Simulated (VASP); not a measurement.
Si5Ge: relaxation of cell and atoms with PBE

Crystal: Si5Ge.

```
CELL_PARAMETERS angstrom
5.24714 0.00000 0.00000
0.00000 5.24714 0.00000
0.00000 0.00000 3.50517
ATOMIC_POSITIONS crystal
Si 0.24227 0.24227 0.00000
Si 0.75773 0.75773 0.00000
Si 0.75773 0.24227 0.00000
Si 0.24227 0.75773 0.00000
Si 0.00000 0.00000 0.00000
Ge 0.50000 0.50000 0.00000
```

The cell was generated, and may not be a known phase.

```
Program                : VASP 6.6.1
Task                   : relaxation of cell and atoms
Functional             : PBE
Potentials or basis    : VASP PAW PBE potentials, release 64 (Si, Ge_d)
Cutoff                 : 500 eV
k mesh                 : 3 × 3 × 5
Occupations            : gaussian, width 0.2 eV
Spin                   : no spin polarisation
Dipole correction      : no
Further INCAR settings : ALGO = Normal; EDIFF = 1e-07; IBRION = 2; EDIFFG = -0.08; NSW = 36; ISIF = 3
```

* Relaxed volume: 20.67 Å³/atom
* Relaxed cell: a = 7.071 Å, b = 7.071 Å, c = 2.480 Å, α = 90.00°, β = 90.00°, γ = 90.00°
* Space group after relaxing (to 0.1 Å): P4/mmm (No. 123)
* Energy gained by relaxing: 3540.2 meV/atom
* Ionic steps: 14
* Pressure after relaxing: -0.5 GPa
* Largest force after relaxing: 0.005 eV/Å
* Band gap on the k mesh: zero (bands 17 and 18 overlap by 1.38 eV)

Forces on the atoms (eV/Å):
```
Si   0.004  0.004  0.000
Si  -0.004 -0.004  0.000
Si  -0.004  0.004  0.000
Si   0.004 -0.004  0.000
Si   0.000  0.000  0.000
Ge   0.000  0.000  0.000
```

The path:
```
step  energy change (eV)  largest force (eV/Å)  pressure (GPa)  volume (Å³)
   1              0.0000                3.5072           96.02        96.51
   2             -9.1671                0.2932          -16.77       276.78
   3            -17.2477                1.0467           -5.06       169.45
   4            -17.3090                1.1412           -4.27       166.18
   5            -17.3459                1.2857           -2.87       161.24
   6            -17.3425                1.2428           -3.31       162.70
   7            -18.1966                0.7441           -4.71       153.88
   8            -21.0486                0.9918           -0.20       124.98
   9            -20.9335                0.6995           -3.17       129.08
  10            -21.0487                0.9300           -0.90       125.86
  11            -21.0249                0.4405            2.41       120.52
  12            -21.1307                0.7152            0.60       123.33
  13            -21.2368                0.1544           -0.37       123.88
  14            -21.2414                0.0054           -0.55       124.02
```

Final structure:
```xyz
6
Lattice="7.0709 0.0000 0.0000 0.0000 7.0709 0.0000 0.0000 0.0000 2.4805" Properties=species:S:1:pos:R:3 pbc="T T T"
Si    1.7377    1.7377    0.0000
Si    5.3332    5.3332    0.0000
Si    5.3332    1.7377    0.0000
Si    1.7377    5.3332    0.0000
Si    0.0000    0.0000    0.0000
Ge    3.5355    3.5355    0.0000
```

Levels at points of the mesh, in eV from the Fermi level:
| k point | band 13 | band 14 | band 15 | band 16 | band 17 | band 18 | band 19 | band 20 | band 21 |
| --- | --- | --- | --- | --- | --- | --- | --- | --- | --- |
| (0.00, 0.00, 0.00) | -5.51 | -3.89 | 0.05 | 0.07 | 0.07 | 0.97 | 0.97 | 1.93 | 2.28 |

Wall time 2.5 min on 1 thread of Intel(R) Xeon(R) Processor (Emerald Rapids), on a shared host, peak memory 0.21 GiB.

Caveat: the k points lie up to 0.51 Å⁻¹ apart in the final cell, too coarse for converged energies and pressures of a metal; the volume moved by over 15 % at a fixed basis, so the end points are rough.
